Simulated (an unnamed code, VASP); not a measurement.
**MgSi3N2: VASP beside the unnamed code**

```
Mg Si N
1.0
     0.00000    3.35099    4.83468
     2.53501    0.00000    4.83468
     2.53501    3.35099    0.00000
Mg Si N
1 3 2
Direct
  0.00000 0.00000 0.00000
  0.29409 0.29409 0.70591
  0.70591 0.70591 0.29409
  0.50000 0.50000 0.50000
  0.00000 0.50000 0.50000
  0.50000 0.00000 0.00000
```

Alike in both runs: task single point; functional PBE; k mesh 6 × 6 × 6; occupations gaussian, width 0.1 eV; collinear spin.

|  | VASP | unnamed code |
| --- | --- | --- |
| version | VASP 6.6.1 | unnamed code |
| potentials or method | VASP PAW PBE potentials, release 64 (Mg, Si, N) | scalar-relativistic, plane waves, PAW |
| plane-wave cutoff (eV) | 520 | 420 |
| valence electrons in the cell | 24 | 32 |

```csv
,VASP,unnamed code,unnamed code less VASP
gap on the k mesh at the Fermi level (eV),none,none,-
pressure (GPa),18.6,18.8,+0.23
"traceless stress, the component that is largest in VASP (GPa)",33.97,34.15,+0.180
rms of the force components (eV/Å),1.405,1.415,+0.0104
net moment per atom (μB),0.08,0.08,-0.001
size of the moment on the site where the two differ most (μB),0.15,0.14,-0.007
```

Site moments also hang on the region over which each program counts them. Atom by atom the forces differ by 0.010 eV/Å (rms over components). A gap of «none» marks a metal or a gap that the smearing closes. VASP's potentials hold 24 valence electrons a cell and the unnamed code's 32, so a difference there can come from the potentials and not from the codes.

Time and hardware:

|  | VASP | unnamed code |
| --- | --- | --- |
| wall time | not given | 34 s |
| run on | 1 core | 1 thread |
| processor | Intel Xeon 6975P-C (Granite Rapids) | AMD EPYC (Zen 3) |
| launch command | `mpirun -np 1 vasp_std > vasp.out` | `dft run input.yaml --threads 1 --pin off --max-ram 2560MiB --backend cpu --events-out ev --progress --plain --runs-dir out` |

Each run was timed once on a shared host, so it is rough. A run may also have computed things that aren't shown. The unnamed code was a development build. These times show the scale of the cost.
